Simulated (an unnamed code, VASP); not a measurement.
BAs in VASP and in the unnamed code

```
CELL_PARAMETERS angstrom
0.00000 2.38850 2.38850
2.38850 0.00000 2.38850
2.38850 2.38850 0.00000
ATOMIC_POSITIONS crystal
B 0.00000 0.00000 0.00000
As 0.25000 0.25000 0.25000
```

Alike in both runs: task relaxation of cell and atoms; functional LDA; k mesh 8 × 8 × 8; occupations gaussian, width 0.02 eV; no spin polarisation.

|  | VASP | unnamed code |
| --- | --- | --- |
| version | VASP 6.6.1 | unnamed code |
| potentials or method | VASP PAW LDA potentials, release 64 (B, As), cutoff 500 eV | scalar-relativistic, plane waves, PAW |
| valence electrons in the cell | 8 | 18 |

VASP gave:

```
gap on the k mesh at the Fermi level, each at its own relaxed structure (eV) : 1.12
relaxed volume (Å³/atom)                                                     : 13.33
relaxed cell length with the largest relative difference (Å)                 : 3.353
```

Problem. Which values does the unnamed code return?

Solution. gap on the k mesh at the Fermi level, each at its own relaxed structure (eV): 1.12; relaxed volume (Å³/atom): 13.24; relaxed cell length with the largest relative difference (Å): 3.346.

LDA's correlation is that of Perdew and Zunger in VASP and of Perdew and Wang (1992) in the unnamed code. VASP's potentials hold 8 valence electrons a cell and the unnamed code's 18, so a difference there can come from the potentials and not from the codes.

Run times:

- unnamed code: 2.8 s of wall time on 4 threads of an Intel Xeon Platinum 8259CL (Skylake/Cascade Lake), started by `dft run input.yaml --threads 4 --pin off --max-ram 10240MiB --backend cpu --events-out ev --progress --plain --runs-dir out`.

Each run was timed once on a shared host, so it is rough. The unnamed code's time covers its whole relaxation, of 5 steps. The unnamed code was a development build.
